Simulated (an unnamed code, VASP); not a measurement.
**SiB2 in VASP and in the unnamed code**

```
Si B
1.0
     2.94303    0.00000    0.00000
    -1.47151    2.54874    0.00000
     0.00000    0.00000   24.97725
Si B
1 2
Cartesian
  0.0000 0.0000 8.4187
  0.0000 1.6992 6.8935
  1.4715 0.8496 6.8935
```

Change from the starting cell: species swapped into a sheet of the MB2-top type.

Alike in both runs: functional PBE; k mesh 6 × 6 × 1; occupations gaussian, width 0.1 eV; no spin polarisation.

The unnamed code relaxed the structure, and its values are those at the end. VASP's run is a single point on that final structure, the one shown.

|  | VASP | unnamed code |
| --- | --- | --- |
| version | VASP 6.6.1 | unnamed code |
| potentials or method | VASP PAW PBE potentials, release 64 (Si, B), cutoff 520 eV | scalar-relativistic, plane waves, PAW |
| valence electrons in the cell | 10 | 10 |

|  | VASP | unnamed code | unnamed code less VASP |
| --- | --- | --- | --- |
| gap on the k mesh at the Fermi level (eV) | none | none | - |
| rms of the force components (eV/Å) | 0.008 | 0.000 | -0.0078 |

A gap of «none» marks a metal or a gap that the smearing closes. The unnamed code's warnings: slab cell height set.

The k mesh is coarse, so the values compare programs but aren't converged.

Run times:

|  | VASP | unnamed code |
| --- | --- | --- |
| wall time | not given | 22 s |
| run on | 1 core | 1 thread |
| processor | AMD EPYC 7R13 (Zen 3) | Intel Xeon Platinum 8488C (Sapphire Rapids) |
| launch command | `mpirun -np 1 vasp_std > vasp.out` | `dft run input.yaml --threads 1 --pin off --max-ram 2048MiB --backend cpu --events-out ev --progress --plain --runs-dir out` |

Each time is that of a single run on a host shared with other jobs, which can slow it. The unnamed code's time covers its whole relaxation, of 11 steps. The unnamed code was a development build.
